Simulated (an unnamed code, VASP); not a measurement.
**CdF2: VASP beside the unnamed code**

```
CELL_PARAMETERS angstrom
0.00000 2.69400 2.69400
2.69400 0.00000 2.69400
2.69400 2.69400 0.00000
ATOMIC_POSITIONS crystal
Cd 0.00000 0.00000 0.00000
F 0.75000 0.75000 0.75000
F 0.25000 0.25000 0.25000
```

Alike in both runs: task single point; functional r2SCAN; k mesh 9 × 9 × 9; occupations fermi-dirac, width 0.05 eV; no spin polarisation.

```csv
,VASP,unnamed code
version,VASP 6.6.1,unnamed code
potentials or method,"VASP PAW PBE potentials, release 64 (Cd_sv_GW, F)",unnamed-code PAW
plane-wave cutoff (eV),770,500
valence electrons in the cell,34,34
```

|  | VASP | unnamed code | unnamed code less VASP |
| --- | --- | --- | --- |
| gap on the k mesh at the Fermi level (eV) | 3.82 | 3.82 | +0.005 |
| least direct gap on the mesh (eV) | 4.31 | 4.31 | +0.001 |
| pressure (GPa) | -0.4 | 0.0 | +0.42 |

VASP's potentials were made for PBE, not for r2SCAN. With one functional, cell and mesh, what is left measures potentials, basis and numerics.

Noted on the unnamed code's run: odd divisions of the mesh miss points on the zone boundary, where band edges often lie, so the gap on the mesh can be too wide.

Time and hardware:

|  | VASP | unnamed code |
| --- | --- | --- |
| wall time | not given | 2.5 s |
| run on | 1 core | 2 threads |
| processor | Intel Xeon Platinum 8375C (Ice Lake) | AMD EPYC 7R13 (Zen 3) |
| launch command | `mpirun -np 1 vasp_std > vasp.out` | `dft run input.yaml --threads 2 --pin off --max-ram 5632MiB --backend cpu --events-out ev --progress --plain --runs-dir out` |

Each run was timed once on a host shared with other jobs, which can slow it. A run may also have computed things that aren't shown. The unnamed code was a development build.
